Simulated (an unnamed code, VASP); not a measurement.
InAs: VASP beside the unnamed code

INCAR

```
ALGO = Normal
EDIFF = 1E-6
ENCUT = 520
GGA = PE
ISIF = 2
ISMEAR = -1
LASPH = T
LCHARG = T
LELF = T
LREAL = F
LVHAR = T
LWAVE = F
NBANDS = 16
NELM = 60
PREC = Accurate
SIGMA = 0.02
```

File KPOINTS:

```
k-points
0
Gamma
  6 6 6
```

POSCAR

```
InAs
1.0
    0.0000000000      3.0545915928      3.0545915928
    3.0545915928      0.0000000000      3.0545915928
    3.0545915928      3.0545915928      0.0000000000
In As
1 1
Direct
    0.0000000000      0.0000000000      0.0000000000
    0.2500000000      0.2500000000      0.2500000000
```

Input for the unnamed code:

```yaml
crystal:
  lattice:
    - [0.0, 3.0545915928, 3.0545915928]
    - [3.0545915928, 0.0, 3.0545915928]
    - [3.0545915928, 3.0545915928, 0.0]
  atoms:
    - { symbol: In, position: [0.0, 0.0, 0.0] }
    - { symbol: As, position: [0.25, 0.25, 0.25] }
kpoints:
  mp_grid: { grid: [6, 6, 6] }
hamiltonian:
  xc: pbe
scf:
  occupations: { method: fermi_dirac, width: 0.02 }
  n_extra_bands: 4
output:
  forces: true
  stress: true
  eigenvalues: true
```

Alike in both runs: task single point; functional PBE; k mesh 6 × 6 × 6; occupations fermi-dirac, width 0.02 eV; no spin polarisation.

```csv
,VASP,unnamed code
version,VASP 6.6.1,unnamed code
potentials or method,"VASP PAW PBE potentials, release 64 (In_d, As)","plane waves, PAW"
plane-wave cutoff (eV),520,420
valence electrons in the cell,18,28
```

|  | VASP | unnamed code | unnamed code less VASP |
| --- | --- | --- | --- |
| pressure (GPa) | 2.1 | 2.1 | -0.05 |

The functional is the same, so the differences come from potentials, cutoffs and numerics. VASP's potentials hold 18 valence electrons a cell and the unnamed code's 28, so a difference there can come from the potentials and not from the codes.

How long it took:

|  | VASP | unnamed code |
| --- | --- | --- |
| wall time | not given | 1.8 s |
| run on | 1 core | 4 threads |
| processor | Intel Xeon Platinum 8488C (Sapphire Rapids) | not recorded |
| launch command | `mpirun -np 1 vasp_std > vasp.out` | `dft run input.yaml --threads 4 --pin off --max-ram 3686MiB --backend cpu --events-out ev --progress --plain --runs-dir out` |

Each run was timed once on a shared host, so it is rough. A run may also have computed things that aren't shown. The unnamed code was a development build. These times show the scale of the cost.
